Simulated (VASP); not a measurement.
# TaSe2 in VASP: single point with PBEsol+D4

Aim: the single point of TaSe2 with PBEsol+D4.

Program: VASP 6.6.1. These are calculated values, not measurements. Logs are shortened: lines on timing, memory, paths and dates and some standing lists are left out, and cuts for length are marked.

### Step 1. The cell of the first run

The cell holds a slab with vacuum, 3 atoms: a = 3.382 Å, b = 3.382 Å, c = 25.020 Å, α = 90.00°, β = 90.00°, γ = 120.00°.

### Step 2. Single point, PBEsol+D4

INCAR reads:

```
ALGO = Normal
DIPOL = 0.5 0.5 0.361
EDIFF = 1E-6
ENCUT = 400
GGA = PS
GGA_COMPAT = False
IDIPOL = 3
ISIF = 2
ISMEAR = 0
IVDW = 13
LASPH = True
LCHARG = False
LDIPOL = True
LREAL = False
LWAVE = False
NBANDS = 18
NELM = 120
NELMDL = -8
PREC = Accurate
SIGMA = 0.04
```

KPOINTS reads:

```
k-points
0
Gamma
  12 12 1
```

POSCAR reads:

```
TaSe2
1.0
    3.3818115583      0.0000000000      0.0000000000
   -1.6909057792      2.9287347203      0.0000000000
    0.0000000000      0.0000000000     25.0200000000
Se Ta
2 1
Direct
    0.6666666667      0.3333333333      0.2936091741
    0.6666666667      0.3333333333      0.4276915943
    0.3333333333      0.6666666667      0.3609192430
```

Potentials or basis: VASP PAW PBE potentials, release 64 (Se, Ta_pv).

The run is started by

```sh
$ cat potpaw_PBE.64/Se/POTCAR potpaw_PBE.64/Ta_pv/POTCAR > POTCAR
$ mpirun -np 1 vasp_std > vasp.out
```

OUTCAR:

```text
EDIFF = 1E-6
   ENCUT = 400
   GGA = PS
   ISIF = 2
   ISMEAR = 0
   IVDW = 13
   LASPH = True
   LREAL = False
   NELM = 120
   NELMDL = -8
   PREC = Accurate

 ion  position               nearest neighbor table
   1  0.667  0.333  0.294-   3 2.58   3 2.58   3 2.58
   2  0.667  0.333  0.428-   3 2.57   3 2.57   3 2.57
   3  0.333  0.667  0.361-   2 2.57   2 2.57   2 2.57   1 2.58   1 2.58   1 2.58

  LATTYP: Found a hexagonal cell.
 ALAT       =     3.3818115583
 C/A-ratio  =     7.3984015870

  Lattice vectors:

 A1 = (   3.3818115583,   0.0000000000,   0.0000000000)
 A2 = (  -1.6909057792,   2.9287347203,   0.0000000000)
 A3 = (   0.0000000000,   0.0000000000,  25.0200000000)

Analysis of symmetry for initial positions (statically):
=====================================================================
 Subroutine PRICEL returns:
 Original cell was already a primitive cell.

 Routine SETGRP: Setting up the symmetry group for a
 hexagonal supercell.

 Subroutine GETGRP returns: Found  6 space group operations
 (whereof  6 operations were pure point group operations)
 out of a pool of 24 trial point group operations.

The static configuration has the point symmetry C_3v.

Analysis of symmetry for dynamics (positions and initial velocities):
=====================================================================
 Subroutine PRICEL returns:
 Original cell was already a primitive cell.

 Routine SETGRP: Setting up the symmetry group for a
 hexagonal supercell.

 Subroutine GETGRP returns: Found  6 space group operations
 (whereof  6 operations were pure point group operations)
 out of a pool of 24 trial point group operations.

The dynamic configuration has the point symmetry C_3v.

 Subroutine INISYM returns: Found  6 space group operations
 (whereof  6 operations are pure point group operations),
 and found     1 'primitive' translations

----------------------------------------------------------------------------------------

                                     Primitive cell

  volume of cell :     247.8088

  direct lattice vectors                    reciprocal lattice vectors
     3.381811558  0.000000000  0.000000000     0.295699504  0.170722188  0.000000000
    -1.690905779  2.928734720  0.000000000     0.000000000  0.341444376  0.000000000
     0.000000000  0.000000000 25.020000000     0.000000000  0.000000000  0.039968026

  length of vectors
     3.381811558  3.381811558 25.020000000     0.341444376  0.341444376  0.039968026

  position of ions in fractional coordinates (direct lattice)
     0.666666667  0.333333333  0.293609174
     0.666666667  0.333333333  0.427691594
     0.333333333  0.666666667  0.360919243

  ion indices of the primitive-cell ions
   primitive index   ion index
                 1           1
                 2           2
                 3           3

----------------------------------------------------------------------------------------

 KPOINTS: k-points

Automatic generation of k-mesh.
 Grid dimensions read from file:
 generate k-points for:   12   12    1

 Generating k-lattice:

  Cartesian coordinates                     Fractional coordinates (reciprocal lattice)
     0.024641625  0.014226849  0.000000000     0.083333333  0.000000000  0.000000000
     0.000000000  0.028453698  0.000000000     0.000000000  0.083333333  0.000000000
     0.000000000  0.000000000  0.039968026     0.000000000  0.000000000  1.000000000

  Length of vectors
     0.028453698  0.028453698  0.039968026

  Shift w.r.t. Gamma in fractional coordinates (k-lattice)
     0.000000000  0.000000000  0.000000000

 Subroutine IBZKPT returns following result:
 ===========================================

 Found     19 irreducible k-points:

 Following reciprocal coordinates:
            Coordinates               Weight
  0.000000  0.000000  0.000000      1.000000
  0.083333  0.000000  0.000000      6.000000
  0.166667 -0.000000  0.000000      6.000000
  0.250000  0.000000  0.000000      6.000000
  0.333333  0.000000  0.000000      6.000000
  0.416667  0.000000  0.000000      6.000000
[... 11 lines left out ...]
  0.333333  0.250000  0.000000     12.000000
  0.333333  0.333333  0.000000      2.000000
   k-points           NKPTS =     19   k-points in BZ     NKDIM =     19   number of bands    NBANDS=     18
   number of dos      NEDOS =    301   number of ions     NIONS =      3
   total plane-waves  NPLWV =  96768
   dimension x,y,z NGX =    24 NGY =   24 NGZ =  168
   dimension x,y,z NGXF=    48 NGYF=   48 NGZF=  336
   ions per type =               2   1
   NGX,Y,Z   is equivalent  to a cutoff of  11.80, 11.80, 11.16 a.u.
   NGXF,Y,Z  is equivalent  to a cutoff of  23.60, 23.60, 22.33 a.u.
 SYSTEM =  unknown system
   PREC   = accura    normal or accurate (medium, high low for compatibility)
   ISTART =      0    job   : 0-new  1-cont  2-samecut
   ICHARG =      2    charge: 1-file 2-atom 10-const
   ISPIN  =      1    spin polarized calculation?
   LNONCOLLINEAR =      F non collinear calculations
   LSORBIT =      F    spin-orbit coupling
   LASPH  =      T    aspherical Exc in radial PAW
   ENCUT  =  400.0 eV  29.40 Ry    5.42 a.u.   5.51  5.51 40.80*2*pi/ulx,y,z
   NELM   =    120;   NELMIN=  2; NELMDL= -8     # of ELM steps
   EDIFF  = 0.1E-05   stopping-criterion for ELM
   LREAL  =      F    real-space projection
   EDIFFG = 0.1E-04   stopping-criterion for IOM
   NSW    =      0    number of steps for IOM
   IBRION =     -1    ionic relax: 0-MD 1-quasi-New 2-CG
   NFREE  =      0    steps in history (QN), initial steepest desc. (CG)
   ISIF   =      2    stress and relaxation
   ISYM   =      2    0-nonsym 1-usesym 2-fastsym
   POTIM  = 0.5000    time-step for ionic-motion
   TEBEG  =    0.0;   TEEND  =   0.0 temperature during run
   PSTRESS=    0.0 pullay stress
   NELECT =      23.0000    total number of electrons
   NUPDOWN=      -1.0000    fix difference up-down
   EMIN   =  10.00;   EMAX   =-10.00  energy-range for DOS
   EFERMI =   0.00;   METHOD = LEGACY
   ISMEAR =     0;   SIGMA  =   0.04  broadening in eV -4-tet -1-fermi 0-gaus
   EFERMI_NEDOS =   21; number of points for ismear=-14 and -15
   IALGO  =     38    algorithm
   IMIX   =      4    mixing-type and parameters
     AMIX     =   0.40;   BMIX     =  1.00
     AMIX_MAG =   1.60;   BMIX_MAG =  1.00
  volume/ion in A,a.u.               =      82.60       557.43
  Fermi-wavevector in a.u.,A,eV,Ry     =   0.741217  1.400696  7.475071  0.549402
  Thomas-Fermi vector in A             =   1.835805
   LORBIT       =      0    0 simple, 1 ext, 2 COOP (PROOUT), +10 PAW based schemes
   GGA     = PS    functional components
   LHFCALC =     F    Hartree Fock is set to
   AEXX    =    0.0000 exact exchange contribution
   IVDW    =    13    specifies the selected vdW correction
   LEPSILON=     F    determine dielectric tensor
   LRPA    =     F    only Hartree local field effects (RPA)
 non-spin polarized calculation
 Gauss-broadening in eV      SIGMA  =   0.04
  energy-cutoff  :      400.00
  volume of cell :      247.81
 maximum number of plane-waves:      4571
 NGX is ok and might be reduce to    24
   NGX = 11   NGY = 11   NGZ = 81

 dipolmoment           0.000000      0.000000      0.000273 electrons x Angstroem

 number of electron      23.0000006 magnetization

 dipolmoment           0.000000      0.000000     -0.001313 electrons x Angstroem

 Free energy of the ion-electron system (eV)
  ---------------------------------------------------
  ext. energy  EPLUGINS =         0.00000000
  ---------------------------------------------------
  free energy    TOTEN  =       -22.66612291 eV

  energy without entropy =      -22.66430503  energy(sigma->0) =      -22.66521397

 E-fermi :  -2.9487     XC(G=0):  -3.1228

 val. band max:       -2.9724413439   @ k =   0.2500   0.1667   0.0000
 cond. band min:      -2.8506660843   @ k =   0.1667   0.0833   0.0000
 fundamental gap:      0.1217752596
 Fermi energy:        -2.9487485802

 k-point     1 :       0.0000    0.0000    0.0000
  band No.  band energies     occupation
      1     -37.3612      2.00000
      2     -37.2481      2.00000
      3     -37.2481      2.00000
      4     -17.1548      2.00000
      5     -15.8922      2.00000
      6      -8.5742      2.00000
[... 10 lines left out ...]
     17       1.4883      0.00000
     18       2.2201      0.00000

 k-point     2 :       0.0833    0.0000    0.0000
  band No.  band energies     occupation
      1     -37.3576      2.00000
      2     -37.2658      2.00000
      3     -37.2522      2.00000
      4     -17.0580      2.00000
      5     -15.8496      2.00000
      6      -8.4472      2.00000
[... 10 lines left out ...]
     17       1.9548      0.00000
     18       2.3559      0.00000

 k-point     3 :       0.1667   -0.0000    0.0000
  band No.  band energies     occupation
      1     -37.3479      2.00000
      2     -37.3137      2.00000
      3     -37.2632      2.00000
      4     -16.7824      2.00000
      5     -15.7283      2.00000
      6      -8.0941      2.00000
[... 10 lines left out ...]
     17       2.5207      0.00000
     18       2.7287      0.00000

 k-point     4 :       0.2500    0.0000    0.0000
  band No.  band energies     occupation
      1     -37.3784      2.00000
      2     -37.3346      2.00000
      3     -37.2782      2.00000
      4     -16.3728      2.00000
      5     -15.5494      2.00000
      6      -7.6523      2.00000
[... 270 lines left out ...]
      4     -15.3984      2.00000
      5     -15.1210      2.00000
      6      -7.8962      2.00000
[... 10 lines left out ...]
     17       3.6525      0.00000
     18       4.6889      0.00000

 k-point    18 :       0.3333    0.2500    0.0000
  band No.  band energies     occupation
      1     -37.4613      2.00000
      2     -37.3822      2.00000
      3     -37.3030      2.00000
      4     -15.1899      2.00000
      5     -15.0270      2.00000
      6      -7.9238      2.00000
[... 10 lines left out ...]
     17       3.1483      0.00000
     18       4.5026      0.00000

 k-point    19 :       0.3333    0.3333    0.0000
  band No.  band energies     occupation
      1     -37.4424      2.00000
      2     -37.4118      2.00000
      3     -37.3012      2.00000
      4     -15.1152      2.00000
      5     -14.9895      2.00000
      6      -7.7157      2.00000
[... 10 lines left out ...]
     17       3.3459      0.00000
     18       3.9190      0.00000

------------------------ aborting loop because EDIFF is reached ----------------------------------------

 vacuum level on the upper side and lower side of the slab       (xc-potential included)        -0.019         0.005

  DFT-D4 for vdW energy calculation

  Edisp (eV):   -0.42390

  FORCE on cell =-STRESS in cart. coord.  units (eV):
  Direction    XX          YY          ZZ          XY          YZ          ZX
  --------------------------------------------------------------------------------------
  -------------------------------------------------------------------------------------
  Total       0.78668     0.78668     0.11355    -0.00000     0.00000     0.00000
  in kB       5.08619     5.08619     0.73413    -0.00000     0.00000     0.00000
  external pressure =        3.64 kB  Pullay stress =        0.00 kB

 VOLUME and BASIS-vectors are now :
 -----------------------------------------------------------------------------
  energy-cutoff  :      400.00
  volume of cell :      247.81
      direct lattice vectors                 reciprocal lattice vectors
     3.381811558  0.000000000  0.000000000     0.295699504  0.170722188  0.000000000
    -1.690905779  2.928734720  0.000000000     0.000000000  0.341444376  0.000000000
     0.000000000  0.000000000 25.020000000     0.000000000  0.000000000  0.039968026

 POSITION                                       TOTAL-FORCE (eV/Angst)
 -----------------------------------------------------------------------------------
      1.69091      0.97624      7.34610        -0.000000      0.000000      0.032396
      1.69091      0.97624     10.70084        -0.000000      0.000000      0.114735
     -0.00000      1.95249      9.03020         0.000000      0.000000     -0.147131
 -----------------------------------------------------------------------------------
    total drift:                                0.000000     -0.000000      0.000788

  FREE ENERGIE OF THE ION-ELECTRON SYSTEM (eV)
  ---------------------------------------------------
  free  energy   TOTEN  =       -23.0900196252 eV

  energy  without entropy=      -23.0882017441  energy(sigma->0) =      -23.08911068

 vacuum level on the upper side and lower side of the slab         2.448         2.472
```

Run time: 1.7 min. Hardware: 1 thread of AMD EPYC 7R43 (Zen 3), shared host; peak memory 0.29 GiB.

Results:

- Free energy: -23.0900 eV
- Largest force: 0.147 eV/Å
- Band gap on the k mesh: zero (an odd number of electrons rules out a gap without spin polarisation)
- Dispersion energy per atom: -0.141 eV

Forces on the atoms (eV/Å):
```
Se   0.000  0.000  0.032
Se   0.000  0.000  0.115
Ta   0.000  0.000 -0.147
```

Levels at points of the mesh, in eV from the Fermi level:
```csv
k point,band 8,band 9,band 10,band 11,band 12,band 13,band 14,band 15
"(0.00, 0.00, 0.00)",-1.81,-1.69,-0.67,-0.67,0.60,3.46,3.46,3.56
"(0.50, 0.00, 0.00)",-3.65,-2.44,-1.60,-0.70,-0.38,3.47,3.75,4.25
```

Caveat: the PAW data sets were made with another functional, which shifts forces and pressure a little; spin-orbit coupling is left out, which moves the levels of the heavy elements.
